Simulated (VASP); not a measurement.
# MoSeS in VASP: single point with PBEsol+D3(BJ)

Aim: the single point of MoSeS with PBEsol+D3(BJ).

All numbers are computed with VASP 6.6.1; they aren't measurements. Logs are shortened: lines on timing, memory, paths and dates and some standing lists are left out, and cuts for length are marked.

## Step 1: The cell of the first run

The cell holds a slab with vacuum, 3 atoms: a = 3.225 Å, b = 3.225 Å, c = 24.520 Å, α = 90.00°, β = 90.00°, γ = 120.00°.

## Step 2: Single point, PBEsol+D3(BJ)

INCAR reads:

```
SYSTEM = MoSeS
PREC     = Accurate       ! precision mode
ENCUT    = 400            ! plane-wave cutoff, eV
EDIFF    = 1E-6           ! SCF threshold, eV
ISMEAR   = 0              ! smearing method
SIGMA    = 0.04           ! smearing width, eV
LREAL    = .FALSE.        ! projectors in reciprocal space
LASPH    = .TRUE.         ! aspherical terms in the spheres
NELM     = 120            ! most SCF steps
ALGO     = Normal         ! electronic algorithm
ISIF     = 2              ! what is computed and relaxed
LWAVE    = .FALSE.        ! write WAVECAR
LCHARG   = .TRUE.         ! write CHGCAR
LDIPOL   = .TRUE.       
IDIPOL   = 3            
DIPOL    = 0.5 0.5 0.628
GGA      = PS             ! functional
IVDW     = 12             ! dispersion correction
LELF     = .TRUE.         ! ELF
LVHAR    = .TRUE.       
LVACPOTAV= .TRUE.       
NBANDS   = 20             ! bands
GGA_COMPAT= .FALSE.      
NELMDL   = -8
```

KPOINTS reads:

```
Automatic mesh
0
G
  12 12 1
  0 0 0
```

POSCAR reads:

```
MoSeS
1.0
    3.2248399540      0.0000000000      0.0000000000
   -1.6124199770      2.7927933233      0.0000000000
    0.0000000000      0.0000000000     24.5200000000
S Mo Se
1 1 1
Direct
    0.6666666667      0.3333333333      0.5645551151
    0.3333333333      0.6666666667      0.6259988396
    0.6666666667      0.3333333333      0.6948084210
```

Potentials or basis: VASP PAW PBE potentials, release 64 (S, Mo_sv, Se).

Run with:

```sh
$ cat potpaw_PBE.64/S/POTCAR potpaw_PBE.64/Mo_sv/POTCAR potpaw_PBE.64/Se/POTCAR > POTCAR
$ mpirun -np 1 vasp_std > vasp.out
```

OUTCAR:

```text
SYSTEM = MoSeS
   PREC = Accurate
   ENCUT = 400
   EDIFF = 1E-6
   ISMEAR = 0
   LREAL = .FALSE.
   LASPH = .TRUE.
   NELM = 120
   ISIF = 2
   GGA = PS
   IVDW = 12
   NELMDL = -8
 IVDW          = 12

 ion  position               nearest neighbor table
   1  0.667  0.333  0.565-   2 2.40   2 2.40   2 2.40
   2  0.333  0.667  0.626-   1 2.40   1 2.40   1 2.40   3 2.51   3 2.51   3 2.51
   3  0.667  0.333  0.695-   2 2.51   2 2.51   2 2.51

  LATTYP: Found a hexagonal cell.
 ALAT       =     3.2248399540
 C/A-ratio  =     7.6034781105

  Lattice vectors:

 A1 = (   3.2248399540,   0.0000000000,   0.0000000000)
 A2 = (  -1.6124199770,   2.7927933233,   0.0000000000)
 A3 = (   0.0000000000,   0.0000000000,  24.5200000000)

Analysis of symmetry for initial positions (statically):
=====================================================================
 Subroutine PRICEL returns:
 Original cell was already a primitive cell.

 Routine SETGRP: Setting up the symmetry group for a
 hexagonal supercell.

 Subroutine GETGRP returns: Found  6 space group operations
 (whereof  6 operations were pure point group operations)
 out of a pool of 24 trial point group operations.

The static configuration has the point symmetry C_3v.

Analysis of symmetry for dynamics (positions and initial velocities):
=====================================================================
 Subroutine PRICEL returns:
 Original cell was already a primitive cell.

 Routine SETGRP: Setting up the symmetry group for a
 hexagonal supercell.

 Subroutine GETGRP returns: Found  6 space group operations
 (whereof  6 operations were pure point group operations)
 out of a pool of 24 trial point group operations.

The dynamic configuration has the point symmetry C_3v.

 Subroutine INISYM returns: Found  6 space group operations
 (whereof  6 operations are pure point group operations),
 and found     1 'primitive' translations

----------------------------------------------------------------------------------------

                                     Primitive cell

  volume of cell :     220.8348

  direct lattice vectors                    reciprocal lattice vectors
     3.224839954  0.000000000  0.000000000     0.310092908  0.179032224  0.000000000
    -1.612419977  2.792793323  0.000000000     0.000000000  0.358064448  0.000000000
     0.000000000  0.000000000 24.520000000     0.000000000  0.000000000  0.040783034

  length of vectors
     3.224839954  3.224839954 24.520000000     0.358064448  0.358064448  0.040783034

  position of ions in fractional coordinates (direct lattice)
     0.666666667  0.333333333  0.564555115
     0.333333333  0.666666667  0.625998840
     0.666666667  0.333333333  0.694808421

  ion indices of the primitive-cell ions
   primitive index   ion index
                 1           1
                 2           2
                 3           3

----------------------------------------------------------------------------------------

 KPOINTS: Automatic mesh

Automatic generation of k-mesh.
 Grid dimensions read from file:
 generate k-points for:   12   12    1

 Generating k-lattice:

  Cartesian coordinates                     Fractional coordinates (reciprocal lattice)
     0.025841076  0.014919352  0.000000000     0.083333333  0.000000000  0.000000000
     0.000000000  0.029838704  0.000000000     0.000000000  0.083333333  0.000000000
     0.000000000  0.000000000  0.040783034     0.000000000  0.000000000  1.000000000

  Length of vectors
     0.029838704  0.029838704  0.040783034

  Shift w.r.t. Gamma in fractional coordinates (k-lattice)
     0.000000000  0.000000000  0.000000000

 Subroutine IBZKPT returns following result:
 ===========================================

 Found     19 irreducible k-points:

 Following reciprocal coordinates:
            Coordinates               Weight
  0.000000  0.000000  0.000000      1.000000
  0.083333 -0.000000  0.000000      6.000000
  0.166667 -0.000000  0.000000      6.000000
  0.250000  0.000000  0.000000      6.000000
  0.333333 -0.000000  0.000000      6.000000
  0.416667 -0.000000  0.000000      6.000000
[... 11 lines left out ...]
  0.333333  0.250000  0.000000     12.000000
  0.333333  0.333333  0.000000      2.000000
   k-points           NKPTS =     19   k-points in BZ     NKDIM =     19   number of bands    NBANDS=     20
   number of dos      NEDOS =    301   number of ions     NIONS =      3
   total plane-waves  NPLWV =  92160
   dimension x,y,z NGX =    24 NGY =   24 NGZ =  160
   dimension x,y,z NGXF=    48 NGYF=   48 NGZF=  320
   ions per type =               1   1   1
   NGX,Y,Z   is equivalent  to a cutoff of  12.37, 12.37, 10.85 a.u.
   NGXF,Y,Z  is equivalent  to a cutoff of  24.74, 24.74, 21.70 a.u.
 SYSTEM =  MoSeS
   PREC   = accura    normal or accurate (medium, high low for compatibility)
   ISTART =      0    job   : 0-new  1-cont  2-samecut
   ICHARG =      2    charge: 1-file 2-atom 10-const
   ISPIN  =      1    spin polarized calculation?
   LNONCOLLINEAR =      F non collinear calculations
   LSORBIT =      F    spin-orbit coupling
   LASPH  =      T    aspherical Exc in radial PAW
   ENCUT  =  400.0 eV  29.40 Ry    5.42 a.u.   5.26  5.26 39.99*2*pi/ulx,y,z
   NELM   =    120;   NELMIN=  2; NELMDL= -8     # of ELM steps
   EDIFF  = 0.1E-05   stopping-criterion for ELM
   LREAL  =      F    real-space projection
[... 7 lines left out ...]
   TEBEG  =    0.0;   TEEND  =   0.0 temperature during run
   PSTRESS=    0.0 pullay stress
   NELECT =      26.0000    total number of electrons
   NUPDOWN=      -1.0000    fix difference up-down
   EMIN   =  10.00;   EMAX   =-10.00  energy-range for DOS
   EFERMI =   0.00;   METHOD = LEGACY
   ISMEAR =     0;   SIGMA  =   0.04  broadening in eV -4-tet -1-fermi 0-gaus
   EFERMI_NEDOS =   21; number of points for ismear=-14 and -15
   IALGO  =     38    algorithm
   IMIX   =      4    mixing-type and parameters
     AMIX     =   0.40;   BMIX     =  1.00
     AMIX_MAG =   1.60;   BMIX_MAG =  1.00
  volume/ion in A,a.u.               =      73.61       496.76
  Fermi-wavevector in a.u.,A,eV,Ry     =   0.802374  1.516267  8.759484  0.643804
  Thomas-Fermi vector in A             =   1.910039
   LORBIT       =      0    0 simple, 1 ext, 2 COOP (PROOUT), +10 PAW based schemes
   GGA     = PS    functional components
   LHFCALC =     F    Hartree Fock is set to
   AEXX    =    0.0000 exact exchange contribution
   IVDW    =    12    specifies the selected vdW correction
   LEPSILON=     F    determine dielectric tensor
   LRPA    =     F    only Hartree local field effects (RPA)
 non-spin polarized calculation
 Gauss-broadening in eV      SIGMA  =   0.04
  energy-cutoff  :      400.00
  volume of cell :      220.83
 maximum number of plane-waves:      4032
 NGX is ok and might be reduce to    24
   NGX = 11   NGY = 11   NGZ = 79

 dipolmoment           0.000000      0.000000      0.000016 electrons x Angstroem

 number of electron      25.9999999 magnetization

 dipolmoment           0.000000      0.000000     -0.035071 electrons x Angstroem

 Free energy of the ion-electron system (eV)
  ---------------------------------------------------
  ext. energy  EPLUGINS =         0.00000000
  ---------------------------------------------------
  free energy    TOTEN  =       -22.47559707 eV

  energy without entropy =      -22.47559707  energy(sigma->0) =      -22.47559707

 E-fermi :  -2.2086     XC(G=0):  -3.2162

 val. band max:       -2.5751336006   @ k =   0.0000   0.0000   0.0000
 cond. band min:      -1.0060224728   @ k =   0.3333   0.3333   0.0000
 fundamental gap:      1.5691111278
 Fermi energy:        -2.2085814017

 k-point     1 :       0.0000    0.0000    0.0000
  band No.  band energies     occupation
      1     -63.2792      2.00000
      2     -37.4851      2.00000
      3     -37.2701      2.00000
      4     -37.2701      2.00000
      5     -16.9254      2.00000
      6     -15.5386      2.00000
[... 12 lines left out ...]
     19       3.0533      0.00000
     20       3.1076      0.00000

 k-point     2 :       0.0833   -0.0000    0.0000
  band No.  band energies     occupation
      1     -63.2770      2.00000
      2     -37.4805      2.00000
      3     -37.2934      2.00000
      4     -37.2754      2.00000
      5     -16.8235      2.00000
      6     -15.4902      2.00000
[... 12 lines left out ...]
     19       3.2418      0.00000
     20       3.2519      0.00000

 k-point     3 :       0.1667   -0.0000    0.0000
  band No.  band energies     occupation
      1     -63.2711      2.00000
      2     -37.4678      2.00000
      3     -37.3556      2.00000
      4     -37.2898      2.00000
      5     -16.5325      2.00000
      6     -15.3526      2.00000
[... 12 lines left out ...]
     19       3.6345      0.00000
     20       3.6708      0.00000

 k-point     4 :       0.2500    0.0000    0.0000
  band No.  band energies     occupation
      1     -63.2630      2.00000
      2     -37.4505      2.00000
      3     -37.4393      2.00000
      4     -37.3092      2.00000
      5     -16.0975      2.00000
      6     -15.1502      2.00000
[... 12 lines left out ...]
     19       4.2198      0.00000
     20       4.3048      0.00000

 k-point     5 :       0.3333   -0.0000    0.0000
  band No.  band energies     occupation
      1     -63.2549      2.00000
      2     -37.5224      2.00000
      3     -37.4330      2.00000
      4     -37.3285      2.00000
      5     -15.6029      2.00000
      6     -14.9265      2.00000
[... 12 lines left out ...]
     19       4.8226      0.00000
     20       5.0227      0.00000

 k-point     6 :       0.4167   -0.0000    0.0000
  band No.  band energies     occupation
      1     -63.2490      2.00000
      2     -37.5823      2.00000
      3     -37.4203      2.00000
      4     -37.3426      2.00000
      5     -15.1867      2.00000
      6     -14.7430      2.00000
[... 12 lines left out ...]
     19       4.9113      0.00000
     20       5.1062      0.00000

 k-point     7 :       0.5000    0.0000    0.0000
  band No.  band energies     occupation
      1     -63.2468      2.00000
      2     -37.6042      2.00000
      3     -37.4156      2.00000
      4     -37.3477      2.00000
      5     -15.0198      2.00000
      6     -14.6688      2.00000
[... 12 lines left out ...]
     19       5.1063      0.00000
     20       5.3595      0.00000
[... 162 lines left out ...]
 k-point    15 :       0.3333    0.1667    0.0000
  band No.  band energies     occupation
      1     -63.2468      2.00000
      2     -37.5625      2.00000
      3     -37.4156      2.00000
      4     -37.3906      2.00000
      5     -15.0431      2.00000
      6     -14.6600      2.00000
[... 12 lines left out ...]
     19       5.5384      0.00000
     20       6.0782      0.00000

 k-point    16 :       0.4167    0.1667    0.0000
  band No.  band energies     occupation
      1     -63.2449      2.00000
      2     -37.5770      2.00000
      3     -37.4116      2.00000
      4     -37.3996      2.00000
      5     -14.8976      2.00000
      6     -14.5904      2.00000
[... 12 lines left out ...]
     19       6.0574      0.00000
     20       6.4986      0.00000

 k-point    17 :       0.2500    0.2500    0.0000
  band No.  band energies     occupation
      1     -63.2468      2.00000
      2     -37.5429      2.00000
      3     -37.4157      2.00000
      4     -37.4107      2.00000
      5     -15.0508      2.00000
      6     -14.6570      2.00000
[... 12 lines left out ...]
     19       5.4912      0.00000
     20       5.8819      0.00000

 k-point    18 :       0.3333    0.2500    0.0000
  band No.  band energies     occupation
      1     -63.2438      2.00000
      2     -37.5471      2.00000
      3     -37.4438      2.00000
      4     -37.4093      2.00000
      5     -14.8266      2.00000
      6     -14.5432      2.00000
[... 12 lines left out ...]
     19       5.3253      0.00000
     20       6.4718      0.00000

 k-point    19 :       0.3333    0.3333    0.0000
  band No.  band energies     occupation
      1     -63.2427      2.00000
      2     -37.5230      2.00000
      3     -37.4820      2.00000
      4     -37.4070      2.00000
      5     -14.7466      2.00000
      6     -14.4967      2.00000
[... 12 lines left out ...]
     19       4.6112      0.00000
     20       6.8531      0.00000

------------------------ aborting loop because EDIFF is reached ----------------------------------------

 Edisp (eV)   -0.78818

 E8    (eV) :    -0.5278

  FORCE on cell =-STRESS in cart. coord.  units (eV):
  Direction    XX          YY          ZZ          XY          YZ          ZX
  --------------------------------------------------------------------------------------
  -------------------------------------------------------------------------------------
  Total      -1.31273    -1.31273     0.15678     0.00000     0.00000     0.00000
  in kB      -9.52398    -9.52398     1.13746     0.00000     0.00000     0.00000
  external pressure =       -5.97 kB  Pullay stress =        0.00 kB

 VOLUME and BASIS-vectors are now :
 -----------------------------------------------------------------------------
  energy-cutoff  :      400.00
  volume of cell :      220.83
      direct lattice vectors                 reciprocal lattice vectors
     3.224839954  0.000000000  0.000000000     0.310092908  0.179032224  0.000000000
    -1.612419977  2.792793323  0.000000000     0.000000000  0.358064448  0.000000000
     0.000000000  0.000000000 24.520000000     0.000000000  0.000000000  0.040783034

 POSITION                                       TOTAL-FORCE (eV/Angst)
 -----------------------------------------------------------------------------------
      1.61242      0.93093     13.84289        -0.000000      0.000000     -0.133234
     -0.00000      1.86186     15.34949         0.000000     -0.000000      0.090358
      1.61242      0.93093     17.03670        -0.000000      0.000000      0.042876
 -----------------------------------------------------------------------------------
    total drift:                                0.000000     -0.000000      0.000108

  FREE ENERGIE OF THE ION-ELECTRON SYSTEM (eV)
  ---------------------------------------------------
  free  energy   TOTEN  =       -23.2637727742 eV

  energy  without entropy=      -23.2637727742  energy(sigma->0) =      -23.26377277

 vacuum level on the upper side and lower side of the slab         2.741         3.445
```

Wall time 91 s (1 thread of Intel Xeon (Emerald Rapids), shared host); peak memory 0.3 GiB.

Results:

```
Free energy                : -23.2638 eV
Largest force              : 0.133 eV/Å
Band gap on the k mesh     : 1.57 eV (least direct gap 1.62 eV)
Dispersion energy per atom : -0.263 eV
```

Forces in eV/Å, atoms in the order of the input:
```
S    0.000  0.000 -0.133
Mo   0.000  0.000  0.090
Se   0.000  0.000  0.043
```

Caveat: the PAW data sets were made with another functional, which shifts forces and pressure a little.
